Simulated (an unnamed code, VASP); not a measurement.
**ZrTaZn4 in VASP and in the unnamed code**

```
CELL_PARAMETERS angstrom
0.00000 3.62456 3.62456
3.62456 0.00000 3.62456
3.62456 3.62456 0.00000
ATOMIC_POSITIONS crystal
Zr 0.75000 0.75000 0.75000
Ta 0.00000 0.00000 0.00000
Zn 0.87620 0.37460 0.37460
Zn 0.37460 0.37460 0.37460
Zn 0.37460 0.87620 0.37460
Zn 0.37460 0.37460 0.87620
```

Alike in both runs: functional PBE; k mesh 10 × 10 × 10; occupations gaussian, width 0.1 eV; no spin polarisation.

The unnamed code relaxed the structure, and its values are those at the end. VASP's run is a single point on that final structure, the one shown.

```csv
,VASP,unnamed code
version,VASP 6.6.1,unnamed code
potentials or method,"VASP PAW PBE potentials, release 64 (Zr_sv, Ta_pv, Zn)","scalar-relativistic, plane waves, PAW"
plane-wave cutoff (eV),520,420
valence electrons in the cell,71,73
```

VASP gave:

| Quantity | Value |
| --- | --- |
| gap on the k mesh at the Fermi level (eV) | none |
| pressure (GPa) | 0.4 |

**Question.** What did the unnamed code give for the same quantities?

**Answer.** gap on the k mesh at the Fermi level (eV): none; pressure (GPa): 0.0.

A gap of «none» marks a metal or a gap that the smearing closes. With one functional, cell and mesh, what is left measures potentials, basis and numerics. VASP's potentials hold 71 valence electrons a cell and the unnamed code's 73, so a difference there can come from the potentials and not from the codes.

Neither program's run includes spin-orbit coupling.

Cost of the runs:

- unnamed code: 71 s of wall time on 1 thread of an Arm Neoverse V1, started by `dft run input.yaml --threads 1 --pin off --max-ram 2560MiB --backend cpu --events-out ev --progress --plain --runs-dir out`.

Each time is that of a single run on a shared host, so it is rough. The unnamed code's time covers its whole relaxation, of 3 steps. The unnamed code was a development build.
